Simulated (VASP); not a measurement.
# Ge (P6_3/mmc) in VASP: further runs, part 2 of 2

VASP 6.6.1.

## (5) Single point, PBEsol

This run uses another cell than the first one, of 18.35 Å³/atom.

Contents of INCAR:

```
PREC     = Accurate       # precision mode
ENCUT    = 520            # plane-wave cutoff, eV
EDIFF    = 1E-6           # SCF threshold, eV
ISMEAR   = 0              # smearing method
SIGMA    = 0.1            # smearing width, eV
LREAL    = F              # projectors in reciprocal space
LASPH    = T              # aspherical terms in the spheres
NELM     = 60             # most SCF steps
ALGO     = Fast           # electronic algorithm
ISIF     = 2              # what is computed and relaxed
LWAVE    = F              # write WAVECAR
LCHARG   = T              # write CHGCAR
GGA      = PS             # functional
LELF     = T              # ELF
LVHAR    = T            
NBANDS   = 21             # bands
```

Contents of KPOINTS:

```
Automatic mesh
0
Gamma
  18 18 10
```

Contents of POSCAR:

```
Ge
1.0
    2.9871968700      0.0000000000      0.0000000000
   -1.4935984350      2.5869883755      0.0000000000
    0.0000000000      0.0000000000      4.7482683640
Ge
2
Direct
    0.3333333333      0.6666666667      0.2500000000
    0.6666666667      0.3333333333      0.7500000000
```

Potentials or basis: VASP PAW PBE potentials, release 64 (Ge_d).

Started as:

```bash
$ cat potpaw_PBE.64/Ge_d/POTCAR > POTCAR
$ mpirun -np 1 vasp_std > vasp.out
```

OUTCAR:

```text
PREC = Accurate
   ENCUT = 520
   EDIFF = 1E-6
   ISMEAR = 0
   LREAL = F
   LASPH = T
   NELM = 60
   ISIF = 2
   GGA = PS

 ion  position               nearest neighbor table
   1  0.333  0.667  0.250-
   2  0.667  0.333  0.750-

  LATTYP: Found a hexagonal cell.
 ALAT       =     2.9871968700
 C/A-ratio  =     1.5895398163

  Lattice vectors:

 A1 = (   2.9871968700,   0.0000000000,   0.0000000000)
 A2 = (  -1.4935984350,   2.5869883755,   0.0000000000)
 A3 = (   0.0000000000,   0.0000000000,   4.7482683640)

Analysis of symmetry for initial positions (statically):
=====================================================================
 Subroutine PRICEL returns:
 Original cell was already a primitive cell.

 Routine SETGRP: Setting up the symmetry group for a
 hexagonal supercell.

 Subroutine GETGRP returns: Found 24 space group operations
 (whereof 12 operations were pure point group operations)
 out of a pool of 24 trial point group operations.

The static configuration has the point symmetry D_3d.
 The point group associated with its full space group is D_6h.

Analysis of symmetry for dynamics (positions and initial velocities):
=====================================================================
 Subroutine PRICEL returns:
 Original cell was already a primitive cell.

 Routine SETGRP: Setting up the symmetry group for a
 hexagonal supercell.

 Subroutine GETGRP returns: Found 24 space group operations
 (whereof 12 operations were pure point group operations)
 out of a pool of 24 trial point group operations.

The dynamic configuration has the point symmetry D_3d.
 The point group associated with its full space group is D_6h.

 Subroutine INISYM returns: Found 24 space group operations
 (whereof 12 operations are pure point group operations),
 and found     1 'primitive' translations

----------------------------------------------------------------------------------------

                                     Primitive cell

  volume of cell :      36.6939

  direct lattice vectors                    reciprocal lattice vectors
     2.987196870  0.000000000  0.000000000     0.334762000  0.193274931  0.000000000
    -1.493598435  2.586988375  0.000000000     0.000000000  0.386549862  0.000000000
     0.000000000  0.000000000  4.748268364     0.000000000  0.000000000  0.210603092

  length of vectors
     2.987196870  2.987196870  4.748268364     0.386549862  0.386549862  0.210603092

  position of ions in fractional coordinates (direct lattice)
     0.333333333  0.666666667  0.250000000
     0.666666667  0.333333333  0.750000000

  ion indices of the primitive-cell ions
   primitive index   ion index
                 1           1
                 2           2

----------------------------------------------------------------------------------------

 KPOINTS: Automatic mesh

Automatic generation of k-mesh.
 Grid dimensions read from file:
 generate k-points for:   18   18   10

 Generating k-lattice:

  Cartesian coordinates                     Fractional coordinates (reciprocal lattice)
     0.018597889  0.010737496  0.000000000     0.055555556 -0.000000000  0.000000000
     0.000000000  0.021474992  0.000000000     0.000000000  0.055555556  0.000000000
     0.000000000  0.000000000  0.021060309     0.000000000  0.000000000  0.100000000

  Length of vectors
     0.021474992  0.021474992  0.021060309

  Shift w.r.t. Gamma in fractional coordinates (k-lattice)
     0.000000000  0.000000000  0.000000000

 Subroutine IBZKPT returns following result:
 ===========================================

 Found    222 irreducible k-points:

 Following reciprocal coordinates:
            Coordinates               Weight
  0.000000  0.000000  0.000000      1.000000
  0.055556  0.000000  0.000000      6.000000
  0.111111  0.000000  0.000000      6.000000
  0.166667  0.000000  0.000000      6.000000
  0.222222  0.000000  0.000000      6.000000
  0.277778  0.000000  0.000000      6.000000
[... 16 lines left out ...]
  0.333333  0.111111  0.000000     12.000000
  0.388889  0.111111  0.000000     12.000000
 [... further k-points ...]
   k-points           NKPTS =    222   k-points in BZ     NKDIM =    222   number of bands    NBANDS=     21
   number of dos      NEDOS =    301   number of ions     NIONS =      2
   total plane-waves  NPLWV =  20736
   dimension x,y,z NGX =    24 NGY =   24 NGZ =   36
   dimension x,y,z NGXF=    48 NGYF=   48 NGZF=   72
   ions per type =               2
   NGX,Y,Z   is equivalent  to a cutoff of  13.36, 13.36, 12.60 a.u.
   NGXF,Y,Z  is equivalent  to a cutoff of  26.71, 26.71, 25.21 a.u.
 SYSTEM =  unknown system
   PREC   = accura    normal or accurate (medium, high low for compatibility)
   ISTART =      0    job   : 0-new  1-cont  2-samecut
   ICHARG =      2    charge: 1-file 2-atom 10-const
   ISPIN  =      1    spin polarized calculation?
   LNONCOLLINEAR =      F non collinear calculations
   LSORBIT =      F    spin-orbit coupling
   LASPH  =      T    aspherical Exc in radial PAW
   ENCUT  =  520.0 eV  38.22 Ry    6.18 a.u.   5.55  5.55  8.83*2*pi/ulx,y,z
   NELM   =     60;   NELMIN=  2; NELMDL= -5     # of ELM steps
   EDIFF  = 0.1E-05   stopping-criterion for ELM
   LREAL  =      F    real-space projection
   EDIFFG = 0.1E-04   stopping-criterion for IOM
   NSW    =      0    number of steps for IOM
   IBRION =     -1    ionic relax: 0-MD 1-quasi-New 2-CG
   NFREE  =      0    steps in history (QN), initial steepest desc. (CG)
   ISIF   =      2    stress and relaxation
   ISYM   =      2    0-nonsym 1-usesym 2-fastsym
   POTIM  = 0.5000    time-step for ionic-motion
   TEBEG  =    0.0;   TEEND  =   0.0 temperature during run
   PSTRESS=    0.0 pullay stress
   NELECT =      28.0000    total number of electrons
   NUPDOWN=      -1.0000    fix difference up-down
   EMIN   =  10.00;   EMAX   =-10.00  energy-range for DOS
   EFERMI =   0.00;   METHOD = LEGACY
   ISMEAR =     0;   SIGMA  =   0.10  broadening in eV -4-tet -1-fermi 0-gaus
   EFERMI_NEDOS =   21; number of points for ismear=-14 and -15
   IALGO  =     68    algorithm
   IMIX   =      4    mixing-type and parameters
     AMIX     =   0.40;   BMIX     =  1.00
     AMIX_MAG =   1.60;   BMIX_MAG =  1.00
  volume/ion in A,a.u.               =      18.35       123.81
  Fermi-wavevector in a.u.,A,eV,Ry     =   1.495993  2.827017 30.449784  2.237996
  Thomas-Fermi vector in A             =   2.608067
   LORBIT       =      0    0 simple, 1 ext, 2 COOP (PROOUT), +10 PAW based schemes
   GGA     = PS    functional components
   LHFCALC =     F    Hartree Fock is set to
   AEXX    =    0.0000 exact exchange contribution
   IVDW    =     0    specifies the selected vdW correction
   LEPSILON=     F    determine dielectric tensor
   LRPA    =     F    only Hartree local field effects (RPA)
 non-spin polarized calculation
 RMM-DIIS sequential band-by-band and
 Gauss-broadening in eV      SIGMA  =   0.10
  energy-cutoff  :      520.00
  volume of cell :       36.69
 maximum number of plane-waves:      1014
 NGX is ok and might be reduce to    24
   NGX = 11   NGY = 11   NGZ = 17

 number of electron      28.0000006 magnetization

 Free energy of the ion-electron system (eV)
  ---------------------------------------------------
  ext. energy  EPLUGINS =         0.00000000
  ---------------------------------------------------
  free energy    TOTEN  =        -9.31795876 eV

  energy without entropy =       -9.31228522  energy(sigma->0) =       -9.31512199

 E-fermi :   6.9592     XC(G=0): -11.5794

 val. band max:        6.9451588011   @ k =   0.2222   0.2222   0.4000
 cond. band min:       6.9616041408   @ k =   0.3889   0.0556   0.0000
 fundamental gap:      0.0164453398
 Fermi energy:         6.9592322187

 k-point     1 :       0.0000    0.0000    0.0000
  band No.  band energies     occupation
      1     -17.7077      2.00000
      2     -17.6964      2.00000
      3     -17.6957      2.00000
      4     -17.6957      2.00000
      5     -17.6869      2.00000
      6     -17.6869      2.00000
[... 13 lines left out ...]
     20      19.7776      0.00000
     21      21.1082      0.00000
[... 529 lines left out ...]
 k-point    24 :       0.3889    0.1111    0.0000
  band No.  band energies     occupation
      1     -17.7461      2.00000
      2     -17.7282      2.00000
      3     -17.6980      2.00000
      4     -17.6921      2.00000
      5     -17.6521      2.00000
      6     -17.6512      2.00000
[... 13 lines left out ...]
     20      15.7970      0.00000
     21      21.8391      0.00000

 [... further k-points ...]

------------------------ aborting loop because EDIFF is reached ----------------------------------------

  FORCE on cell =-STRESS in cart. coord.  units (eV):
  Direction    XX          YY          ZZ          XY          YZ          ZX
  --------------------------------------------------------------------------------------
  -------------------------------------------------------------------------------------
  Total       -0.0160114     -0.0160114      0.0236036     -0.0000000      0.0000000      0.0000000
  in kB       -0.6991107     -0.6991107      1.0306121     -0.0000000      0.0000000      0.0000000
  external PRESSURE =      -0.1225365 kB  Pullay stress =       0.0000000 kB

 VOLUME and BASIS-vectors are now :
 -----------------------------------------------------------------------------
  energy-cutoff  :      520.00
  volume of cell :       36.69
      direct lattice vectors                 reciprocal lattice vectors
     2.987196870  0.000000000  0.000000000     0.334762000  0.193274931  0.000000000
    -1.493598435  2.586988375  0.000000000     0.000000000  0.386549862  0.000000000
     0.000000000  0.000000000  4.748268364     0.000000000  0.000000000  0.210603092

 POSITION                                       TOTAL-FORCE (eV/Angst)
 -----------------------------------------------------------------------------------
     -0.00000      1.72466      1.18707        -0.000000      0.000000      0.000000
      1.49360      0.86233      3.56120         0.000000     -0.000000     -0.000000
 -----------------------------------------------------------------------------------
    total drift:                               -0.000000      0.000000      0.000000

  FREE ENERGIE OF THE ION-ELECTRON SYSTEM (eV)
  ---------------------------------------------------
  free  energy   TOTEN  =        -9.3179587596 eV

  energy  without entropy=       -9.3122852186  energy(sigma->0) =       -9.31512199
```

Run time: 2.2 min. Hardware: 1 thread of Intel Xeon 8259CL, shared host; peak memory 0.25 GiB.

What came out:

- Free energy: -9.3180 eV
- Pressure: 0.0 GPa
- Band gap on the k mesh: zero (bands 14 and 15 overlap by 9.85 eV)

Stress tensor (GPa, compression positive):
```
-0.07  0.00  0.00
 0.00 -0.07  0.00
 0.00  0.00  0.10
```

Levels at points of the mesh, in eV from the Fermi level:
| k point | band 11 | band 12 | band 13 | band 14 | band 15 | band 16 | band 17 | band 18 |
| --- | --- | --- | --- | --- | --- | --- | --- | --- |
| (0.00, 0.00, 0.00) | -13.42 | -7.61 | -5.62 | 6.59 | 6.59 | 8.65 | 8.65 | 9.88 |
| (0.50, 0.00, 0.00) | -8.52 | -7.19 | -2.42 | -1.40 | -0.99 | 1.32 | 2.42 | 6.41 |
| (0.00, 0.00, 0.50) | -11.76 | -11.76 | 1.70 | 1.70 | 7.71 | 7.71 | 7.71 | 7.71 |
| (0.50, 0.00, 0.50) | -7.09 | -7.09 | -5.01 | -5.01 | 4.07 | 4.07 | 4.93 | 4.93 |

Caveat: the PAW data sets were made with another functional, which shifts forces and pressure a little.

## (6) Summary

```csv
task,cell,k mesh,cutoff (eV),gap on the mesh (eV),pressure (GPa)
single point,"a = 2.357, b = 2.357, c = 3.726 Å, angles 90.0, 90.0, 120.0°, 2 atoms",12 × 12 × 6,520,none,266.6
single point,"a = 2.985, b = 2.985, c = 4.735 Å, angles 90.0, 90.0, 120.0°, 2 atoms",12 × 12 × 6,520,none,0.2
relaxation of cell and atoms,"relaxed from a = 2.357, b = 2.357, c = 3.726 Å, angles 90.0, 90.0, 120.0°, 2 atoms",12 × 12 × 6,600,none,-0.2
single point,"a = 2.987, b = 2.987, c = 4.748 Å, angles 90.0, 90.0, 120.0°, 2 atoms",18 × 18 × 10,520,none,0.0
```

Alike in all rows: level PBEsol; potentials or basis VASP PAW PBE potentials, release 64 (Ge_d); no spin polarisation; smearing gaussian 0.1 eV.

Caveats: the PAW data sets were made with another functional, which shifts forces and pressure a little; the stress differs along the axes, from 258 to 285 GPa (at least some runs); the volume moved by over 15 % at a fixed basis, so the end points are rough (at least some runs).

Absolute energies hang on the potentials; compare differences alone.

The gap in the log of VASP goes by the Fermi energy; the results here count the filled bands.